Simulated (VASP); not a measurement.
# Al2Cu in VASP: single point with PBEsol

Aim: the single point of Al2Cu with PBEsol.

Everything below comes from runs of VASP 6.6.1. Logs are shortened: lines on timing, memory, paths and dates and some standing lists are left out, and cuts for length are marked.

## (1) The cell of the first run

The typed cell holds 3 atoms: a = 4.049 Å, b = 4.049 Å, c = 4.049 Å, α = 120.00°, β = 120.00°, γ = 90.00°.

## (2) Single point, PBEsol (atoms displaced along a vibrational mode)

Contents of INCAR:

```
PREC     = Accurate       # precision mode
ENCUT    = 520            # plane-wave cutoff, eV
EDIFF    = 1E-7           # SCF threshold, eV
ISMEAR   = 0              # smearing method
SIGMA    = 0.15           # smearing width, eV
LREAL    = F              # projectors in reciprocal space
LASPH    = T              # aspherical terms in the spheres
NELM     = 80             # most SCF steps
ALGO     = Fast           # electronic algorithm
ISIF     = 2              # what is computed and relaxed
LWAVE    = F              # write WAVECAR
LCHARG   = F              # write CHGCAR
GGA      = PS             # functional
NBANDS   = 16             # bands
```

Contents of KPOINTS:

```
Automatic mesh
0
Gamma
  14 14 14
```

Contents of POSCAR:

```
Al2Cu
1.0
   -2.0246107077      2.0246107077      2.8631594530
    2.0246107077     -2.0246107077      2.8631594530
    2.0246107077      2.0246107077     -2.8631594530
Al Cu
2 1
Direct
    0.7358551451      0.2358551451      0.4717102903
    0.2358551451      0.7358551451      0.4717102903
    0.5120117693      0.5120117693      0.0240235386
```

Potentials or basis: VASP PAW PBE potentials, release 64 (Al, Cu).

Started as:

```bash
$ cat potpaw_PBE.64/Al/POTCAR potpaw_PBE.64/Cu/POTCAR > POTCAR
$ mpirun -np 1 vasp_std > vasp.out
```

OUTCAR:

```text
PREC = Accurate
   ENCUT = 520
   EDIFF = 1E-7
   ISMEAR = 0
   LREAL = F
   LASPH = T
   NELM = 80
   ISIF = 2
   GGA = PS

 ion  position               nearest neighbor table
   1  0.736  0.236  0.472-   3 2.40   3 2.40   3 2.57   3 2.57   2 2.86   2 2.86   2 2.86   2 2.86
                             2 2.86   2 2.86
   2  0.236  0.736  0.472-   3 2.40   3 2.40   3 2.57   3 2.57   1 2.86   1 2.86   1 2.86   1 2.86
                             1 2.86   1 2.86
   3  0.512  0.512  0.024-   2 2.40   1 2.40   1 2.40   2 2.40   1 2.57   2 2.57   2 2.57   1 2.57

  LATTYP: Found a body centered tetragonal cell.
 ALAT       =     4.0492214154
 C/A-ratio  =     1.4141777686

  Lattice vectors:

 A1 = (  -2.0246107077,   2.0246107077,   2.8631594530)
 A2 = (   2.0246107077,  -2.0246107077,   2.8631594530)
 A3 = (   2.0246107077,   2.0246107077,  -2.8631594530)

Analysis of symmetry for initial positions (statically):
=====================================================================
 Subroutine PRICEL returns:
 Original cell was already a primitive cell.

 Routine SETGRP: Setting up the symmetry group for a
 body centered tetragonal supercell.

 Subroutine GETGRP returns: Found  4 space group operations
 (whereof  4 operations were pure point group operations)
 out of a pool of 16 trial point group operations.

The static configuration has the point symmetry C_2v.

Analysis of symmetry for dynamics (positions and initial velocities):
=====================================================================
 Subroutine PRICEL returns:
 Original cell was already a primitive cell.

 Routine SETGRP: Setting up the symmetry group for a
 body centered tetragonal supercell.

 Subroutine GETGRP returns: Found  4 space group operations
 (whereof  4 operations were pure point group operations)
 out of a pool of 16 trial point group operations.

The dynamic configuration has the point symmetry C_2v.

 Subroutine INISYM returns: Found  4 space group operations
 (whereof  4 operations are pure point group operations),
 and found     1 'primitive' translations

----------------------------------------------------------------------------------------

                                     Primitive cell

  volume of cell :      46.9449

  direct lattice vectors                    reciprocal lattice vectors
    -2.024610708  2.024610708  2.863159453     0.000000000  0.246961057  0.174632258
     2.024610708 -2.024610708  2.863159453     0.246961057  0.000000000  0.174632258
     2.024610708  2.024610708 -2.863159453     0.246961057  0.246961057  0.000000000

  length of vectors
     4.049170173  4.049170173  4.049170173     0.302466840  0.302466840  0.349255676

  position of ions in fractional coordinates (direct lattice)
     0.735855145  0.235855145  0.471710290
     0.235855145  0.735855145  0.471710290
     0.512011769  0.512011769  0.024023539

  ion indices of the primitive-cell ions
   primitive index   ion index
                 1           1
                 2           2
                 3           3

----------------------------------------------------------------------------------------

 KPOINTS: Automatic mesh

Automatic generation of k-mesh.
 Grid dimensions read from file:
 generate k-points for:   14   14   14

 Generating k-lattice:

  Cartesian coordinates                     Fractional coordinates (reciprocal lattice)
     0.000000000  0.017640075  0.012473733     0.071428571  0.000000000 -0.000000000
     0.017640075  0.000000000  0.012473733     0.000000000  0.071428571 -0.000000000
     0.017640075  0.017640075  0.000000000     0.000000000  0.000000000  0.071428571

  Length of vectors
     0.021604774  0.021604774  0.024946834

  Shift w.r.t. Gamma in fractional coordinates (k-lattice)
     0.000000000  0.000000000  0.000000000

 Subroutine IBZKPT returns following result:
 ===========================================

 Found    428 irreducible k-points:

 Following reciprocal coordinates:
            Coordinates               Weight
  0.000000  0.000000  0.000000      1.000000
  0.071429  0.000000  0.000000      8.000000
  0.142857  0.000000 -0.000000      8.000000
  0.214286 -0.000000  0.000000      8.000000
  0.285714 -0.000000  0.000000      8.000000
  0.357143  0.000000 -0.000000      8.000000
[... 16 lines left out ...]
 -0.428571  0.071429 -0.000000      8.000000
  0.000000 -0.357143 -0.071429      8.000000
 [... further k-points ...]
   k-points           NKPTS =    428   k-points in BZ     NKDIM =    428   number of bands    NBANDS=     16
   number of dos      NEDOS =    301   number of ions     NIONS =      3
   total plane-waves  NPLWV =  27000
   dimension x,y,z NGX =    30 NGY =   30 NGZ =   30
   dimension x,y,z NGXF=    60 NGYF=   60 NGZF=   60
   ions per type =               2   1
   NGX,Y,Z   is equivalent  to a cutoff of  12.32, 12.32, 12.32 a.u.
   NGXF,Y,Z  is equivalent  to a cutoff of  24.63, 24.63, 24.63 a.u.
 SYSTEM =  unknown system
   PREC   = accura    normal or accurate (medium, high low for compatibility)
   ISTART =      0    job   : 0-new  1-cont  2-samecut
   ICHARG =      2    charge: 1-file 2-atom 10-const
   ISPIN  =      1    spin polarized calculation?
   LNONCOLLINEAR =      F non collinear calculations
   LSORBIT =      F    spin-orbit coupling
   LASPH  =      T    aspherical Exc in radial PAW
   ENCUT  =  520.0 eV  38.22 Ry    6.18 a.u.   7.53  7.53  7.53*2*pi/ulx,y,z
   NELM   =     80;   NELMIN=  2; NELMDL= -5     # of ELM steps
   EDIFF  = 0.1E-06   stopping-criterion for ELM
   LREAL  =      F    real-space projection
   EDIFFG = 0.1E-05   stopping-criterion for IOM
   NSW    =      0    number of steps for IOM
   IBRION =     -1    ionic relax: 0-MD 1-quasi-New 2-CG
   NFREE  =      0    steps in history (QN), initial steepest desc. (CG)
   ISIF   =      2    stress and relaxation
   ISYM   =      2    0-nonsym 1-usesym 2-fastsym
   POTIM  = 0.5000    time-step for ionic-motion
   TEBEG  =    0.0;   TEEND  =   0.0 temperature during run
   PSTRESS=    0.0 pullay stress
   NELECT =      17.0000    total number of electrons
   NUPDOWN=      -1.0000    fix difference up-down
   EMIN   =  10.00;   EMAX   =-10.00  energy-range for DOS
   EFERMI =   0.00;   METHOD = LEGACY
   ISMEAR =     0;   SIGMA  =   0.15  broadening in eV -4-tet -1-fermi 0-gaus
   EFERMI_NEDOS =   21; number of points for ismear=-14 and -15
   IALGO  =     68    algorithm
   IMIX   =      4    mixing-type and parameters
     AMIX     =   0.40;   BMIX     =  1.00
     AMIX_MAG =   1.60;   BMIX_MAG =  1.00
  volume/ion in A,a.u.               =      15.65       105.60
  Fermi-wavevector in a.u.,A,eV,Ry     =   1.166886  2.205094 18.525992  1.361622
  Thomas-Fermi vector in A             =   2.303393
   LORBIT       =      0    0 simple, 1 ext, 2 COOP (PROOUT), +10 PAW based schemes
   GGA     = PS    functional components
   LHFCALC =     F    Hartree Fock is set to
   AEXX    =    0.0000 exact exchange contribution
   IVDW    =     0    specifies the selected vdW correction
   LEPSILON=     F    determine dielectric tensor
   LRPA    =     F    only Hartree local field effects (RPA)
 non-spin polarized calculation
 RMM-DIIS sequential band-by-band and
 Gauss-broadening in eV      SIGMA  =   0.15
  energy-cutoff  :      520.00
  volume of cell :       46.94
 maximum number of plane-waves:      1295
   NGX = 15   NGY = 15   NGZ = 15

 number of electron      16.9999996 magnetization

 Free energy of the ion-electron system (eV)
  ---------------------------------------------------
  ext. energy  EPLUGINS =         0.00000000
  ---------------------------------------------------
  free energy    TOTEN  =       -12.93325966 eV

  energy without entropy =      -12.92284209  energy(sigma->0) =      -12.92805088

 E-fermi :   7.1065     XC(G=0): -10.6324

 val. band max:        7.1004939388   @ k =  -0.0000   0.5000  -0.0714
 cond. band min:       7.1145280930   @ k =   0.1429   0.0000  -0.0000
 fundamental gap:      0.0140341541
 Fermi energy:         7.1064743427

 k-point     1 :       0.0000    0.0000    0.0000
  band No.  band energies     occupation
      1      -3.2032      2.00000
      2       2.4349      2.00000
      3       2.4606      2.00000
      4       2.4606      2.00000
      5       3.0058      2.00000
      6       3.0239      2.00000
[... 8 lines left out ...]
     15      14.1208      0.00000
     16      14.1216      0.00000

 k-point     2 :       0.0714    0.0000    0.0000
  band No.  band energies     occupation
      1      -3.1341      2.00000
      2       2.4245      2.00000
      3       2.4596      2.00000
      4       2.4713      2.00000
      5       3.0029      2.00000
      6       3.0210      2.00000
[... 8 lines left out ...]
     15      13.3677      0.00000
     16      13.9664      0.00000

 k-point     3 :       0.1429    0.0000   -0.0000
  band No.  band energies     occupation
      1      -2.9275      2.00000
      2       2.3607      2.00000
      3       2.4851      2.00000
      4       2.5001      2.00000
      5       2.9967      2.00000
      6       3.0148      2.00000
[... 8 lines left out ...]
     15      13.1740      0.00000
     16      13.6574      0.00000

 k-point     4 :       0.2143   -0.0000    0.0000
  band No.  band energies     occupation
      1      -2.5862      2.00000
      2       2.2403      2.00000
      3       2.5231      2.00000
      4       2.5376      2.00000
      5       2.9949      2.00000
      6       3.0126      2.00000
[... 8 lines left out ...]
     15      13.0684      0.00000
     16      14.4346      0.00000
[... 324 lines left out ...]
 k-point    22 :       0.0000   -0.4286   -0.0714
  band No.  band energies     occupation
      1      -0.4178      2.00000
      2       0.6489      2.00000
      3       2.5833      2.00000
      4       2.6127      2.00000
      5       3.0491      2.00000
      6       3.0702      2.00000
[... 8 lines left out ...]
     15      16.9382      0.00000
     16      18.0754      0.00000

 k-point    23 :      -0.4286    0.0714   -0.0000
  band No.  band energies     occupation
      1      -1.0298      2.00000
      2       1.2687      2.00000
      3       2.5871      2.00000
      4       2.6026      2.00000
      5       3.0266      2.00000
      6       3.0784      2.00000
[... 8 lines left out ...]
     15      16.4671      0.00000
     16      17.7834      0.00000

 k-point    24 :       0.0000   -0.3571   -0.0714
  band No.  band energies     occupation
      1      -1.0306      2.00000
      2       1.2673      2.00000
      3       2.5854      2.00000
      4       2.6061      2.00000
      5       3.0410      2.00000
      6       3.0701      2.00000
[... 8 lines left out ...]
     15      16.4606      0.00000
     16      17.7873      0.00000

 [... further k-points ...]
[... 5 lines left out ...]
  --------------------------------------------------------------------------------------
  -------------------------------------------------------------------------------------
  Total        0.2484594      0.2484594      0.3784273     -0.1292662      0.0000000      0.0000000
  in kB        8.4796408      8.4796408     12.9153003     -4.4117088      0.0000000      0.0000000
  external PRESSURE =       9.9581940 kB  Pullay stress =       0.0000000 kB

 VOLUME and BASIS-vectors are now :
 -----------------------------------------------------------------------------
  energy-cutoff  :      520.00
  volume of cell :       46.94
      direct lattice vectors                 reciprocal lattice vectors
    -2.024610708  2.024610708  2.863159453     0.000000000  0.246961057  0.174632258
     2.024610708 -2.024610708  2.863159453     0.246961057  0.000000000  0.174632258
     2.024610708  2.024610708 -2.863159453     0.246961057  0.246961057  0.000000000

 POSITION                                       TOTAL-FORCE (eV/Angst)
 -----------------------------------------------------------------------------------
     -0.05728      1.96734      1.43158         0.398350      0.398350     -0.000000
      1.96734     -0.05728      1.43158         0.398350      0.398350     -0.000000
      0.04864      0.04864      2.86316        -0.796700     -0.796700      0.000000
 -----------------------------------------------------------------------------------
    total drift:                                0.000616      0.000616     -0.000001

  FREE ENERGIE OF THE ION-ELECTRON SYSTEM (eV)
  ---------------------------------------------------
  free  energy   TOTEN  =       -12.9332596607 eV

  energy  without entropy=      -12.9228420897  energy(sigma->0) =      -12.92805088
```

It took 3.3 min on 1 thread of Intel Xeon 6975P-C (Granite Rapids), shared host; peak memory 0.42 GiB.

Results:

- Free energy: -12.9333 eV
- Pressure: 1.0 GPa
- Largest force: 1.127 eV/Å
- Band gap on the k mesh: zero (an odd number of electrons rules out a gap without spin polarisation)

Forces on the atoms (eV/Å):
```
Al   0.398  0.398  0.000
Al   0.398  0.398  0.000
Cu  -0.797 -0.797  0.000
```

Caveat: the cell differs from its parent crystal (atoms displaced along a vibrational mode); the PAW data sets were made with another functional, which shifts forces and pressure a little.
